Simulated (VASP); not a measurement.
# Lu2SiF3 (P6/mmm) in VASP: single point with PBE

Aim: the single point of Lu2SiF3 with PBE.

Program: VASP 6.6.1. These are calculated values, not measurements. Logs are shortened: lines on timing, memory, paths and dates and some standing lists are left out, and cuts for length are marked.

## Step 1: The cell of the first run

The structure is hexagonal, space group P6/mmm (No. 191). The conventional cell has a = 5.418 Å, b = 5.418 Å, c = 3.580 Å, α = 90.00°, β = 90.00°, γ = 120.00°. Lu (site symmetry -6m2) has 6 F at 2.38 Å and 3 Lu at 3.13 Å and 3 Si at 3.13 Å within 3.2 Å. Si (site symmetry 6/mmm) has 6 Lu at 3.13 Å and 12 F at 3.25 Å and 2 Si at 3.58 Å within 4.1 Å. Within 3.1 Å of F (site symmetry mmm) lie 4 Lu at 2.38 Å and 4 F at 2.71 Å.

The cell was generated, and may not be a known phase.

## Step 2: Single point, PBE

INCAR reads:

```
SYSTEM = Lu2SiF3
ALGO = Normal
EDIFF = 1E-6
ENCUT = 520
GGA = PE
ISIF = 2
ISMEAR = 0
LASPH = .TRUE.
LCHARG = .FALSE.
LREAL = .FALSE.
LWAVE = .FALSE.
NBANDS = 46
NELM = 60
PREC = Accurate
SIGMA = 0.1
```

KPOINTS reads:

```
k-points
0
G
  12 12 10
  0 0 0
```

POSCAR reads:

```
Lu2SiF3
1.0
    5.4176069968      0.0000000000      0.0000000000
   -2.7088034984      4.6917852869      0.0000000000
    0.0000000000      0.0000000000      3.5796115350
Lu Si F
2 1 3
Direct
    0.3333333333      0.6666666667      0.0000000000
    0.6666666667      0.3333333333      0.0000000000
    0.0000000000      0.0000000000      0.0000000000
    0.5000000000      0.0000000000      0.5000000000
    0.0000000000      0.5000000000      0.5000000000
    0.5000000000      0.5000000000      0.5000000000
```

Potentials or basis: VASP PAW PBE potentials, release 64 (Lu, Si, F).

Started as:

```
$ cat potpaw_PBE.64/Lu/POTCAR potpaw_PBE.64/Si/POTCAR potpaw_PBE.64/F/POTCAR > POTCAR
$ mpirun -np 1 vasp_std > vasp.out
```

OUTCAR:

```text
SYSTEM = Lu2SiF3
   EDIFF = 1E-6
   ENCUT = 520
   GGA = PE
   ISIF = 2
   ISMEAR = 0
   LASPH = .TRUE.
   LREAL = .FALSE.
   NELM = 60
   PREC = Accurate

 ion  position               nearest neighbor table
   1  0.333  0.667  0.000-   4 2.38   4 2.38   5 2.38   5 2.38   6 2.38   6 2.38   2 3.13   3 3.13
                             2 3.13   3 3.13   3 3.13   2 3.13
   2  0.667  0.333  0.000-   4 2.38   4 2.38   5 2.38   5 2.38   6 2.38   6 2.38   1 3.13   3 3.13
                             1 3.13   3 3.13   3 3.13   1 3.13
   3  0.000  0.000  0.000-   1 3.13   2 3.13   1 3.13   2 3.13   2 3.13   1 3.13
   4  0.500  0.000  0.500-   1 2.38   2 2.38   1 2.38   2 2.38
   5  0.000  0.500  0.500-   1 2.38   2 2.38   1 2.38   2 2.38
   6  0.500  0.500  0.500-   1 2.38   2 2.38   1 2.38   2 2.38

  LATTYP: Found a hexagonal cell.
 ALAT       =     5.4176069968
 C/A-ratio  =     0.6607366568

  Lattice vectors:

 A1 = (   5.4176069968,   0.0000000000,   0.0000000000)
 A2 = (  -2.7088034984,   4.6917852869,   0.0000000000)
 A3 = (   0.0000000000,   0.0000000000,   3.5796115350)

Analysis of symmetry for initial positions (statically):
=====================================================================
 Subroutine PRICEL returns:
 Original cell was already a primitive cell.

 Routine SETGRP: Setting up the symmetry group for a
 hexagonal supercell.

 Subroutine GETGRP returns: Found 24 space group operations
 (whereof 24 operations were pure point group operations)
 out of a pool of 24 trial point group operations.

The static configuration has the point symmetry D_6h.

Analysis of symmetry for dynamics (positions and initial velocities):
=====================================================================
 Subroutine PRICEL returns:
 Original cell was already a primitive cell.

 Routine SETGRP: Setting up the symmetry group for a
 hexagonal supercell.

 Subroutine GETGRP returns: Found 24 space group operations
 (whereof 24 operations were pure point group operations)
 out of a pool of 24 trial point group operations.

The dynamic configuration has the point symmetry D_6h.

 Subroutine INISYM returns: Found 24 space group operations
 (whereof 24 operations are pure point group operations),
 and found     1 'primitive' translations

----------------------------------------------------------------------------------------

                                     Primitive cell

  volume of cell :      90.9875

[... 88 lines left out ...]
   ISTART =      0    job   : 0-new  1-cont  2-samecut
   ICHARG =      2    charge: 1-file 2-atom 10-const
   ISPIN  =      1    spin polarized calculation?
   LNONCOLLINEAR =      F non collinear calculations
   LSORBIT =      F    spin-orbit coupling
   LASPH  =      T    aspherical Exc in radial PAW
   ENCUT  =  520.0 eV  38.22 Ry    6.18 a.u.  10.07 10.07  6.66*2*pi/ulx,y,z
   NELM   =     60;   NELMIN=  2; NELMDL= -5     # of ELM steps
   EDIFF  = 0.1E-05   stopping-criterion for ELM
   LREAL  =      F    real-space projection
[... 7 lines left out ...]
   TEBEG  =    0.0;   TEEND  =   0.0 temperature during run
   PSTRESS=    0.0 pullay stress
   NELECT =      75.0000    total number of electrons
   NUPDOWN=      -1.0000    fix difference up-down
   EMIN   =  10.00;   EMAX   =-10.00  energy-range for DOS
   EFERMI =   0.00;   METHOD = LEGACY
   ISMEAR =     0;   SIGMA  =   0.10  broadening in eV -4-tet -1-fermi 0-gaus
   EFERMI_NEDOS =   21; number of points for ismear=-14 and -15
   IALGO  =     38    algorithm
   IMIX   =      4    mixing-type and parameters
     AMIX     =   0.40;   BMIX     =  1.00
     AMIX_MAG =   1.60;   BMIX_MAG =  1.00
  volume/ion in A,a.u.               =      15.16       102.34
  Fermi-wavevector in a.u.,A,eV,Ry     =   1.534975  2.900683 32.057358  2.356149
  Thomas-Fermi vector in A             =   2.641828
   LORBIT       =      0    0 simple, 1 ext, 2 COOP (PROOUT), +10 PAW based schemes
   GGA     = PE    functional components
   LHFCALC =     F    Hartree Fock is set to
   AEXX    =    0.0000 exact exchange contribution
   IVDW    =     0    specifies the selected vdW correction
   LEPSILON=     F    determine dielectric tensor
   LRPA    =     F    only Hartree local field effects (RPA)
 non-spin polarized calculation
 Gauss-broadening in eV      SIGMA  =   0.10
  energy-cutoff  :      520.00
  volume of cell :       90.99
 maximum number of plane-waves:      2472
   NGX = 21   NGY = 21   NGZ = 13

 number of electron      75.0000073 magnetization

 Free energy of the ion-electron system (eV)
  ---------------------------------------------------
  ext. energy  EPLUGINS =         0.00000000
  ---------------------------------------------------
  free energy    TOTEN  =       -33.66760345 eV

  energy without entropy =      -33.65663163  energy(sigma->0) =      -33.66211754

 E-fermi :   4.6766     XC(G=0): -11.0431

 val. band max:        4.6637613190   @ k =   0.3333  -0.0000   0.3000
 cond. band min:       4.6827237327   @ k =   0.2500   0.0833   0.3000
 fundamental gap:      0.0189624137
 Fermi energy:         4.6766112275

 k-point     1 :       0.0000    0.0000    0.0000
  band No.  band energies     occupation
      1     -52.8661      2.00000
      2     -52.8098      2.00000
      3     -24.0888      2.00000
      4     -24.0888      2.00000
      5     -23.6002      2.00000
      6     -23.4451      2.00000
[... 1165 lines left out ...]
     45       8.7112      0.00000
     46       9.0841      0.00000

 [... further k-points ...]
[... 5 lines left out ...]
  --------------------------------------------------------------------------------------
  -------------------------------------------------------------------------------------
  Total        0.0633023      0.0633023      0.2752614      0.0000000      0.0000000      0.0000000
  in kB        1.1146761      1.1146761      4.8470152      0.0000000      0.0000000      0.0000000
  external PRESSURE =       2.3587891 kB  Pullay stress =       0.0000000 kB

 VOLUME and BASIS-vectors are now :
 -----------------------------------------------------------------------------
  energy-cutoff  :      520.00
  volume of cell :       90.99
      direct lattice vectors                 reciprocal lattice vectors
     5.417606997  0.000000000  0.000000000     0.184583341  0.106569242  0.000000000
    -2.708803498  4.691785287  0.000000000     0.000000000  0.213138483  0.000000000
     0.000000000  0.000000000  3.579611535     0.000000000  0.000000000  0.279359922

 POSITION                                       TOTAL-FORCE (eV/Angst)
 -----------------------------------------------------------------------------------
     -0.00000      3.12786      0.00000         0.000000      0.000000     -0.000000
      2.70880      1.56393      0.00000        -0.000000      0.000000      0.000000
      0.00000      0.00000      0.00000        -0.000000      0.000000     -0.000000
      2.70880      0.00000      1.78981        -0.000000      0.000000     -0.000000
     -1.35440      2.34589      1.78981        -0.000000      0.000000     -0.000000
      1.35440      2.34589      1.78981        -0.000000      0.000000     -0.000000
 -----------------------------------------------------------------------------------
    total drift:                                0.000000     -0.000000      0.000000

  FREE ENERGIE OF THE ION-ELECTRON SYSTEM (eV)
  ---------------------------------------------------
  free  energy   TOTEN  =       -33.6676034539 eV

  energy  without entropy=      -33.6566316338  energy(sigma->0) =      -33.66211754
```

OSZICAR:

```text
N       E                     dE             d eps       ncg     rms          rms(c)
DAV:   1     0.729658781572E+03    0.72966E+03   -0.30294E+04 16322   0.519E+03
DAV:   2     0.919298280810E+02   -0.63773E+03   -0.60411E+03 13276   0.854E+02
DAV:   3    -0.241932636476E+02   -0.11612E+03   -0.11329E+03 11956   0.212E+02
DAV:   4    -0.353260105461E+02   -0.11133E+02   -0.11034E+02 15836   0.597E+01
DAV:   5    -0.359364037532E+02   -0.61039E+00   -0.60924E+00 17542   0.114E+01    0.122E+01
DAV:   6    -0.336330585002E+02    0.23033E+01   -0.84362E+00 16776   0.318E+01    0.577E+00
DAV:   7    -0.336929742174E+02   -0.59916E-01   -0.18200E+00 14096   0.764E+00    0.307E+00
DAV:   8    -0.336842550782E+02    0.87191E-02   -0.46401E-01 17704   0.129E+01    0.975E-01
DAV:   9    -0.336661187294E+02    0.18136E-01   -0.11301E-01 17416   0.566E+00    0.371E-01
DAV:  10    -0.336687606543E+02   -0.26419E-02   -0.59231E-02 15316   0.185E+00    0.322E-01
DAV:  11    -0.336680869747E+02    0.67368E-03   -0.76935E-03 15820   0.892E-01    0.234E-01
DAV:  12    -0.336675953633E+02    0.49161E-03   -0.21235E-03 16516   0.713E-01    0.852E-02
DAV:  13    -0.336676105022E+02   -0.15139E-04   -0.15027E-03 17652   0.590E-01    0.479E-02
DAV:  14    -0.336676069486E+02    0.35536E-05   -0.39426E-04 14690   0.164E-01    0.240E-02
DAV:  15    -0.336676079873E+02   -0.10387E-05   -0.39469E-05 12618   0.417E-02    0.172E-02
DAV:  16    -0.336676048578E+02    0.31295E-05   -0.18829E-06  8634   0.347E-02    0.121E-02
DAV:  17    -0.336676036841E+02    0.11737E-05   -0.30728E-05 13648   0.439E-02    0.531E-03
DAV:  18    -0.336676034539E+02    0.23013E-06   -0.16257E-06  8414   0.184E-02
   1 F= -.33667603E+02 E0= -.33662118E+02  d E =-.109718E-01
```

stdout:

```text
POSCAR found type information on POSCAR LuSiF
 POSCAR found :  3 types and       6 ions
 scaLAPACK will be used
 LDA part: xc-table for (Slater+PW92), standard interpolation
 POSCAR, INCAR and KPOINTS ok, starting setup
 FFT: planning ... GRIDC
 FFT: planning ... GRID_SOFT
 FFT: planning ... GRID
 WAVECAR not read
 entering main loop
```

Run time: 12 min. Hardware: 1 thread of Intel Xeon 8481C, shared host; peak memory 0.5 GiB.

What came out:

```yaml
Free_energy: -33.6676 eV
Pressure: 0.2 GPa
Band_gap_on_the_k_mesh: zero (an odd number of electrons rules out a gap without spin polarisation)
```

Stress tensor (GPa, compression positive):
```
0.11 0.00 0.00
0.00 0.11 0.00
0.00 0.00 0.48
```

Levels at points of the mesh, in eV from the Fermi level:
```
           k point  band 35  band 36  band 37  band 38  band 39  band 40  band 41  band 42
(0.00, 0.00, 0.00)    -5.76    -1.09    -1.09     0.07     1.80     1.80     2.02     3.32
(0.50, 0.00, 0.00)    -5.58    -2.95    -0.88    -0.23     1.67     2.40     2.48     3.15
(0.00, 0.00, 0.50)    -5.45    -1.75    -1.75    -1.26     1.78     2.66     2.66     3.10
(0.50, 0.00, 0.50)    -5.83    -1.34    -1.15    -0.67     0.82     2.62     2.92     3.20
```

Caveat: spin-orbit coupling is left out, which moves the levels of the heavy elements; an odd number of electrons without spin polarisation forces a metal; a magnetic or distorted state may lie lower.
